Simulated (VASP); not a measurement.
# LiBe (P4/mmm) in VASP: further runs

The runs below take LiBe through single point, with PBE.

Everything below comes from runs of VASP 6.6.1. Logs are shortened: lines on timing, memory, paths and dates and some standing lists are left out, and cuts for length are marked.

### Step 1. The cell of the first run

The structure is tetragonal, space group P4/mmm (No. 123). The conventional cell has a = 2.131 Å, b = 2.131 Å, c = 3.777 Å, α = 90.00°, β = 90.00°, γ = 90.00°. Within 2.8 Å of Li (site symmetry 4/mmm) lie 4 Li at 2.13 Å and 8 Be at 2.42 Å. Be (site symmetry 4/mmm) has 4 Be at 2.13 Å and 8 Li at 2.42 Å within 2.8 Å.

### Step 2. Single point, PBE

The input, INCAR:

```
SYSTEM = LiBe
ALGO = Normal
EDIFF = 1E-6
ENCUT = 520
GGA = PE
ISIF = 2
ISMEAR = -1
LASPH = .TRUE.
LCHARG = .FALSE.
LREAL = .FALSE.
LWAVE = .FALSE.
NBANDS = 10
NELM = 100
PREC = Accurate
SIGMA = 0.1
```

The input, KPOINTS:

```
k-points
0
G
  18 18 13
  0 0 0
```

The input, POSCAR:

```
LiBe
1.0
    2.1309829067      0.0000000000      0.0000000000
    0.0000000000      2.1309829067      0.0000000000
    0.0000000000      0.0000000000      3.7773548850
Li Be
1 1
Direct
    0.0000000000      0.0000000000      0.0000000000
    0.5000000000      0.5000000000      0.5000000000
```

Potentials or basis: VASP PAW PBE potentials, release 64 (Li_sv, Be).

Run with:

```console
$ cat potpaw_PBE.64/Li_sv/POTCAR potpaw_PBE.64/Be/POTCAR > POTCAR
$ mpirun -np 1 vasp_std > vasp.out
```

OUTCAR:

```text
SYSTEM = LiBe
   EDIFF = 1E-6
   ENCUT = 520
   GGA = PE
   ISIF = 2
   ISMEAR = -1
   LASPH = .TRUE.
   LREAL = .FALSE.
   NELM = 100
   PREC = Accurate

 ion  position               nearest neighbor table
   1  0.000  0.000  0.000-   2 2.42   2 2.42   2 2.42   2 2.42   2 2.42   2 2.42   2 2.42   2 2.42

   2  0.500  0.500  0.500-   1 2.42   1 2.42   1 2.42   1 2.42   1 2.42   1 2.42   1 2.42   1 2.42

  LATTYP: Found a simple tetragonal cell.
 ALAT       =     2.1309829067
 C/A-ratio  =     1.7725880734

  Lattice vectors:

 A1 = (   2.1309829067,   0.0000000000,   0.0000000000)
 A2 = (   0.0000000000,   2.1309829067,   0.0000000000)
 A3 = (   0.0000000000,   0.0000000000,   3.7773548850)

Analysis of symmetry for initial positions (statically):
=====================================================================
 Subroutine PRICEL returns:
 Original cell was already a primitive cell.

 Routine SETGRP: Setting up the symmetry group for a
 simple tetragonal supercell.

 Subroutine GETGRP returns: Found 16 space group operations
 (whereof 16 operations were pure point group operations)
 out of a pool of 16 trial point group operations.

The static configuration has the point symmetry D_4h.

Analysis of symmetry for dynamics (positions and initial velocities):
=====================================================================
 Subroutine PRICEL returns:
 Original cell was already a primitive cell.

 Routine SETGRP: Setting up the symmetry group for a
 simple tetragonal supercell.

 Subroutine GETGRP returns: Found 16 space group operations
 (whereof 16 operations were pure point group operations)
 out of a pool of 16 trial point group operations.

The dynamic configuration has the point symmetry D_4h.

 Subroutine INISYM returns: Found 16 space group operations
 (whereof 16 operations are pure point group operations),
 and found     1 'primitive' translations

----------------------------------------------------------------------------------------

                                     Primitive cell

  volume of cell :      17.1533

  direct lattice vectors                    reciprocal lattice vectors
     2.130982907  0.000000000  0.000000000     0.469267021  0.000000000  0.000000000
     0.000000000  2.130982907  0.000000000     0.000000000  0.469267021  0.000000000
     0.000000000  0.000000000  3.777354885     0.000000000  0.000000000  0.264735517

  length of vectors
     2.130982907  2.130982907  3.777354885     0.469267021  0.469267021  0.264735517

  position of ions in fractional coordinates (direct lattice)
     0.000000000  0.000000000  0.000000000
     0.500000000  0.500000000  0.500000000

  ion indices of the primitive-cell ions
   primitive index   ion index
                 1           1
                 2           2

----------------------------------------------------------------------------------------

 KPOINTS: k-points

Automatic generation of k-mesh.
 Grid dimensions read from file:
 generate k-points for:   18   18   13

 Generating k-lattice:

  Cartesian coordinates                     Fractional coordinates (reciprocal lattice)
     0.026070390  0.000000000  0.000000000     0.055555556  0.000000000  0.000000000
     0.000000000  0.026070390  0.000000000     0.000000000  0.055555556  0.000000000
     0.000000000  0.000000000  0.020364271     0.000000000  0.000000000  0.076923077

  Length of vectors
     0.026070390  0.026070390  0.020364271

  Shift w.r.t. Gamma in fractional coordinates (k-lattice)
     0.000000000  0.000000000  0.000000000

 Subroutine IBZKPT returns following result:
 ===========================================

 Found    385 irreducible k-points:

 Following reciprocal coordinates:
            Coordinates               Weight
  0.000000  0.000000  0.000000      1.000000
  0.055556  0.000000  0.000000      4.000000
  0.111111  0.000000  0.000000      4.000000
  0.166667  0.000000  0.000000      4.000000
  0.222222  0.000000  0.000000      4.000000
  0.277778  0.000000  0.000000      4.000000
[... 16 lines left out ...]
  0.277778  0.111111  0.000000      8.000000
  0.333333  0.111111  0.000000      8.000000
 [... further k-points ...]
   k-points           NKPTS =    385   k-points in BZ     NKDIM =    385   number of bands    NBANDS=     10
   number of dos      NEDOS =    301   number of ions     NIONS =      2
   total plane-waves  NPLWV =   7168
   dimension x,y,z NGX =    16 NGY =   16 NGZ =   28
   dimension x,y,z NGXF=    32 NGYF=   32 NGZF=   56
   ions per type =               1   1
   NGX,Y,Z   is equivalent  to a cutoff of  12.48, 12.48, 12.32 a.u.
   NGXF,Y,Z  is equivalent  to a cutoff of  24.96, 24.96, 24.65 a.u.
 SYSTEM =  LiBe
   PREC   = accura    normal or accurate (medium, high low for compatibility)
   ISTART =      0    job   : 0-new  1-cont  2-samecut
   ICHARG =      2    charge: 1-file 2-atom 10-const
   ISPIN  =      1    spin polarized calculation?
   LNONCOLLINEAR =      F non collinear calculations
   LSORBIT =      F    spin-orbit coupling
   LASPH  =      T    aspherical Exc in radial PAW
   ENCUT  =  520.0 eV  38.22 Ry    6.18 a.u.   3.96  3.96  7.02*2*pi/ulx,y,z
   NELM   =    100;   NELMIN=  2; NELMDL= -5     # of ELM steps
   EDIFF  = 0.1E-05   stopping-criterion for ELM
   LREAL  =      F    real-space projection
   EDIFFG = 0.1E-04   stopping-criterion for IOM
   NSW    =      0    number of steps for IOM
   IBRION =     -1    ionic relax: 0-MD 1-quasi-New 2-CG
   NFREE  =      0    steps in history (QN), initial steepest desc. (CG)
   ISIF   =      2    stress and relaxation
   ISYM   =      2    0-nonsym 1-usesym 2-fastsym
   POTIM  = 0.5000    time-step for ionic-motion
   TEBEG  =    0.0;   TEEND  =   0.0 temperature during run
   PSTRESS=    0.0 pullay stress
   NELECT =       5.0000    total number of electrons
   NUPDOWN=      -1.0000    fix difference up-down
   EMIN   =  10.00;   EMAX   =-10.00  energy-range for DOS
   EFERMI =   0.00;   METHOD = LEGACY
   ISMEAR =    -1;   SIGMA  =   0.10  broadening in eV -4-tet -1-fermi 0-gaus
   EFERMI_NEDOS =   21; number of points for ismear=-14 and -15
   IALGO  =     38    algorithm
   IMIX   =      4    mixing-type and parameters
     AMIX     =   0.40;   BMIX     =  1.00
     AMIX_MAG =   1.60;   BMIX_MAG =  1.00
  volume/ion in A,a.u.               =       8.58        57.88
  Fermi-wavevector in a.u.,A,eV,Ry     =   1.085464  2.051230 16.030833  1.178233
  Thomas-Fermi vector in A             =   2.221579
   LORBIT       =      0    0 simple, 1 ext, 2 COOP (PROOUT), +10 PAW based schemes
   GGA     = PE    functional components
   LHFCALC =     F    Hartree Fock is set to
   AEXX    =    0.0000 exact exchange contribution
   IVDW    =     0    specifies the selected vdW correction
   LEPSILON=     F    determine dielectric tensor
   LRPA    =     F    only Hartree local field effects (RPA)
 non-spin polarized calculation
  energy-cutoff  :      520.00
  volume of cell :       17.15
 maximum number of plane-waves:       484
 NGX is ok and might be reduce to    16

 number of electron       4.9999992 magnetization

 Free energy of the ion-electron system (eV)
  ---------------------------------------------------
  ext. energy  EPLUGINS =         0.00000000
  ---------------------------------------------------
  free energy    TOTEN  =        -4.80016300 eV

  energy without entropy =       -4.78496583  energy(sigma->0) =       -4.79256442

 E-fermi :   4.6238     XC(G=0):  -9.9458

 val. band max:        4.5959632684   @ k =   0.5000   0.2222   0.3077
 cond. band min:       4.6556708407   @ k =   0.2778   0.0000   0.0769
 fundamental gap:      0.0597075723
 Fermi energy:         4.6237720584

 k-point     1 :       0.0000    0.0000    0.0000
  band No.  band energies     occupation
      1     -40.6059      2.00000
      2      -3.0768      2.00000
      3       2.4829      2.00000
      4       9.6525      0.00000
      5      20.1981      0.00000
      6      20.1981      0.00000
      7      25.5300      0.00000
      8      26.0247      0.00000
      9      29.0626      0.00000
     10      29.0626      0.00000

 k-point     2 :       0.0556    0.0000    0.0000
  band No.  band energies     occupation
      1     -40.5991      2.00000
      2      -3.0100      2.00000
      3       2.5823      2.00000
      4       9.6201      0.00000
      5      19.2494      0.00000
      6      20.2819      0.00000
      7      25.8378      0.00000
      8      26.4097      0.00000
      9      28.3756      0.00000
     10      29.1356      0.00000

 k-point     3 :       0.1111    0.0000    0.0000
  band No.  band energies     occupation
      1     -40.5794      2.00000
      2      -2.8093      2.00000
      3       2.8804      2.00000
      4       9.4966      0.00000
      5      17.4840      0.00000
      6      20.5316      0.00000
      7      25.1075      0.00000
      8      26.1159      0.00000
      9      28.9382      0.00000
     10      29.3501      0.00000

 k-point     4 :       0.1667    0.0000    0.0000
  band No.  band energies     occupation
      1     -40.5491      2.00000
      2      -2.4750      2.00000
      3       3.3762      1.99999
      4       9.1905      0.00000
      5      15.8076      0.00000
      6      20.9405      0.00000
      7      23.5789      0.00000
      8      24.4484      0.00000
      9      29.6890      0.00000
     10      30.4973      0.00000
[... 222 lines left out ...]
 k-point    22 :       0.2222    0.1111    0.0000
  band No.  band energies     occupation
      1     -40.4869      2.00000
      2      -1.7253      2.00000
      3       4.4644      1.66219
      4       8.8650      0.00000
      5      13.6757      0.00000
      6      20.5225      0.00000
      7      21.6916      0.00000
      8      22.2574      0.00000
      9      29.1165      0.00000
     10      29.3875      0.00000

 k-point    23 :       0.2778    0.1111    0.0000
  band No.  band energies     occupation
      1     -40.4477      2.00000
      2      -1.1175      2.00000
      3       5.3484      0.00142
      4       7.9247      0.00000
      5      13.1737      0.00000
      6      19.4731      0.00000
      7      20.6221      0.00000
      8      21.3169      0.00000
      9      29.2889      0.00000
     10      29.8465      0.00000

 k-point    24 :       0.3333    0.1111    0.0000
  band No.  band energies     occupation
      1     -40.4107      2.00000
      2      -0.3770      2.00000
      3       6.4177      0.00000
      4       6.6579      0.00000
      5      13.1188      0.00000
      6      17.2311      0.00000
      7      19.7361      0.00000
      8      21.6816      0.00000
      9      29.0913      0.00000
     10      30.6844      0.00000

 [... further k-points ...]

------------------------ aborting loop because EDIFF is reached ----------------------------------------

  FORCE on cell =-STRESS in cart. coord.  units (eV):
  Direction    XX          YY          ZZ          XY          YZ          ZX
  --------------------------------------------------------------------------------------
  -------------------------------------------------------------------------------------
  Total        2.1478853      2.1478853      2.1533244      0.0000000      0.0000000      0.0000000
  in kB      200.6198678    200.6198678    201.1279028      0.0000000      0.0000000      0.0000000
  external PRESSURE =     200.7892128 kB  Pullay stress =       0.0000000 kB

 VOLUME and BASIS-vectors are now :
 -----------------------------------------------------------------------------
  energy-cutoff  :      520.00
  volume of cell :       17.15
      direct lattice vectors                 reciprocal lattice vectors
     2.130982907  0.000000000  0.000000000     0.469267021  0.000000000  0.000000000
     0.000000000  2.130982907  0.000000000     0.000000000  0.469267021  0.000000000
     0.000000000  0.000000000  3.777354885     0.000000000  0.000000000  0.264735517

 POSITION                                       TOTAL-FORCE (eV/Angst)
 -----------------------------------------------------------------------------------
      0.00000      0.00000      0.00000         0.000000      0.000000      0.000000
      1.06549      1.06549      1.88868         0.000000      0.000000      0.000000
 -----------------------------------------------------------------------------------
    total drift:                               -0.000000      0.000000      0.000000

  FREE ENERGIE OF THE ION-ELECTRON SYSTEM (eV)
  ---------------------------------------------------
  free  energy   TOTEN  =        -4.8001630026 eV

  energy  without entropy=       -4.7849658329  energy(sigma->0) =       -4.79256442
```

It took 20 s on 1 thread of Intel Xeon (Emerald Rapids), shared host; peak memory 0.17 GiB.

Results:

- Free energy: -4.8002 eV
- Band gap on the k mesh: zero (an odd number of electrons rules out a gap without spin polarisation)

Caveat: the cutoff is under 1.25 times the usual one of these potentials, so pressure, stress and relaxed cells hold a basis-set (Pulay) error.

### Step 3. Single point, PBE

This run uses another cell than the first one, of 9.51 Å³/atom.

The input, INCAR:

```
PREC = Accurate
ENCUT = 520
EDIFF = 1E-6
ISMEAR = -1
SIGMA = 0.1
LREAL = False
LASPH = True
NELM = 80
ALGO = Normal
ISIF = 2
LWAVE = False
LCHARG = False
GGA = PE
NBANDS = 10
```

The input, KPOINTS:

```
regular mesh
0
Gamma
  18 18 13
```

The input, POSCAR:

```
LiBe
1.0
    2.2098525043      0.0000000000      0.0000000000
    0.0000000000      2.2098525043      0.0000000000
    0.0000000000      0.0000000000      3.8962501420
Li Be
1 1
Direct
    0.0000000000      0.0000000000      0.0000000000
    0.5000000000      0.5000000000      0.5000000000
```

Potentials or basis: VASP PAW PBE potentials, release 64 (Li_sv, Be).

Run with:

```console
$ cat potpaw_PBE.64/Li_sv/POTCAR potpaw_PBE.64/Be/POTCAR > POTCAR
$ mpirun -np 1 vasp_std > vasp.out
```

Wall time 20 s (1 thread of Intel Xeon 8481C, shared host); peak memory 0.18 GiB.

Results (log left out):

```
Free energy            : -4.9744 eV
Band gap on the k mesh : zero (an odd number of electrons rules out a gap without spin polarisation)
```

Levels at points of the mesh, in eV from the Fermi level:
```tsv
k point	band 1	band 2	band 3	band 4	band 5	band 6	band 7
(0.00, 0.00, 0.00)	-45.25	-7.43	-1.89	4.51	14.32	14.32	19.51
(0.50, 0.00, 0.00)	-45.08	-2.50	-1.87	4.51	6.84	8.15	12.89
(0.50, 0.50, 0.00)	-44.94	1.76	1.76	7.21	8.55	9.68	10.38
```

Caveat: the cutoff is under 1.25 times the usual one of these potentials, so pressure, stress and relaxed cells hold a basis-set (Pulay) error.

(Part 1 of 2 ends here.)

The gap in the log of VASP goes by the Fermi energy; the results here count the filled bands.